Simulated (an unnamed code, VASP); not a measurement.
**TiO2 in VASP and in the unnamed code**

```xyz
6
Lattice="4.5940 0.0459 0.0459 0.0459 4.5940 0.0459 0.0296 0.0296 2.9590" Properties=species:S:1:pos:R:3 pbc="T T T"
Ti    0.0000    0.0000    0.0000
Ti    2.3348    2.3348    1.5254
O     1.4198    1.4198    0.0281
O     0.9431    3.7265    1.5254
O     3.2201    3.2201    0.0638
O     3.7265    0.9431    1.5254
```

Change from the starting cell: equal xy, yz and zx shear strains of +2 %.

Alike in both runs: task single point; functional PBE; k mesh 7 × 7 × 10; occupations fermi-dirac, width 0.05 eV; no spin polarisation.

|  | VASP | unnamed code |
| --- | --- | --- |
| version | VASP 6.6.1 | unnamed code |
| potentials or method | VASP PAW PBE potentials, release 64 (Ti_sv, O), cutoff 520 eV | all-electron LAPW, scalar-relativistic |

|  | VASP | unnamed code | unnamed code less VASP |
| --- | --- | --- | --- |
| gap on the k mesh at the Fermi level (eV) | 1.91 | 1.93 | +0.020 |
| pressure (GPa) | 6.4 | 5.7 | -0.69 |
| traceless stress, the component that is largest in VASP (GPa) | -4.46 | -4.42 | +0.042 |
| rms of the force components (eV/Å) | 0.147 | 0.133 | -0.0141 |

Atom by atom the forces differ by 0.015 eV/Å (rms over components). The unnamed code ran all-electron here, and VASP with PAW potentials.

Time and hardware:

- unnamed code: 170 s of wall time on 2 threads of an Arm Neoverse V1, started by `dft run input.yaml --threads 2 --pin off --max-ram 6144MiB --backend cpu --events-out ev --progress --plain --runs-dir out`.

Each run was timed once on a shared host, so it is rough. A run may also have computed things that aren't shown. The unnamed code was a development build.
